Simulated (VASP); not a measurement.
MoSeS (g.b), 3 atoms in the cell. The cell holds a slab with vacuum, 3 atoms: a = 3.150 Å, b = 3.150 Å, c = 24.540 Å, α = 90.00°, β = 90.00°, γ = 120.00°. 

```yaml
Program: VASP 6.6.1
Task: single point
Functional: PBEsol
Dispersion: D3(BJ)
Potentials_or_basis: VASP PAW PBE potentials, release 64 (S, Mo_sv, Se)
Cutoff: 400 eV
k_mesh: 12 × 12 × 1
Occupations: gaussian, width 0.04 eV
Spin: no spin polarisation
Dipole_correction: yes
Further_INCAR_settings: ALGO = Normal; EDIFF = 1e-06; NBANDS = 20; NELMDL = -8
```

Potentials or basis: VASP PAW PBE potentials, release 64 (S, Mo_sv, Se).

The run is started by

```sh
$ cat potpaw_PBE.64/S/POTCAR potpaw_PBE.64/Mo_sv/POTCAR potpaw_PBE.64/Se/POTCAR > POTCAR
$ mpirun -np 1 vasp_std > vasp.out
```

Hardware: 1 thread of Intel Xeon 6975P-C, on a shared host.

**Question.** How long does it take, and how much memory?

**Answer.** It took 95 s on 1 thread of Intel Xeon 6975P-C, on a shared host, peak memory 0.3 GiB. Counts: scf iterations 25, k points 19.
